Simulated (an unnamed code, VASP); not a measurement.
Os in VASP and in the unnamed code

The input POSCAR:

```
Os
1.0
    0.0000000000      1.9159482181      1.9159482181
    1.9159482181      0.0000000000      1.9159482181
    1.9159482181      1.9159482181      0.0000000000
Os
1
Direct
    0.0000000000      0.0000000000      0.0000000000
```

File INCAR.step1:

```
SYSTEM = Os
PREC = Accurate
ENCUT = 520
ISMEAR = 0
SIGMA = 0.05
LREAL = .FALSE.
LASPH = .TRUE.
NELM = 100
NBANDS = 10
GGA = PE
ALGO = Normal
EDIFF = 1E-4
LWAVE = .TRUE.
LCHARG = .FALSE.
```

File INCAR.step2:

```
SYSTEM = Os
PREC = Accurate
ENCUT = 520
EDIFF = 1E-6
ISMEAR = 0
SIGMA = 0.05
LREAL = .FALSE.
LASPH = .TRUE.
NELM = 100
ALGO = Normal
ISIF = 2
LWAVE = .FALSE.
LCHARG = .FALSE.
METAGGA = R2SCAN
LMIXTAU = .TRUE.
NBANDS = 10
ISTART = 1
```

The input KPOINTS:

```
Automatic mesh
0
G
  18 18 18
  0 0 0
```

Input for the unnamed code:

```yaml
crystal:
  lattice:
    - [0.0, 1.9159482181, 1.9159482181]
    - [1.9159482181, 0.0, 1.9159482181]
    - [1.9159482181, 1.9159482181, 0.0]
  atoms:
    - { symbol: Os, position: [0.0, 0.0, 0.0] }
basis:
  ecutwfc: 500
  ecutrho_ratio: 4
kpoints:
  mp_grid: { grid: [18, 18, 18] }
  band_path:
    path:
      - [[0.0, 0.0, 0.0], [0.5, 0.0, 0.5], [0.625, 0.25, 0.625]]
      - [[0.375, 0.375, 0.75], [0.0, 0.0, 0.0], [0.5, 0.5, 0.5], [0.5, 0.25, 0.75], [0.5, 0.0, 0.5]]
    npoints: 14
hamiltonian:
  xc: r2scan
scf:
  occupations: { method: gaussian, width: 0.05 }
  n_extra_bands: 10
output:
  forces: true
  stress: true
  eigenvalues: true
  populations: true
  dos: { projected: true, de: 0.02, nscf_kmesh: { grid: [27, 27, 27] } }
  bader: true
```

Alike in both runs: task single point; functional r2SCAN; k mesh 18 × 18 × 18; occupations gaussian, width 0.05 eV; no spin polarisation.

|  | VASP | unnamed code |
| --- | --- | --- |
| version | VASP 6.6.1 | unnamed code |
| potentials or method | VASP PAW PBE potentials, release 64 (Os) | scalar-relativistic, plane waves, PAW |
| plane-wave cutoff (eV) | 520 | 500 |
| valence electrons in the cell | 8 | 16 |

```csv
,VASP,unnamed code,unnamed code less VASP
gap on the k mesh at the Fermi level (eV),none,none,-
pressure (GPa),1.0,0.0,-1.03
```

VASP's potentials were made for PBE, not for r2SCAN. A gap of «none» marks a metal or a gap that the smearing closes. VASP's potentials hold 8 valence electrons a cell and the unnamed code's 16, so a difference there can come from the potentials and not from the codes.

Spin-orbit coupling is off throughout.
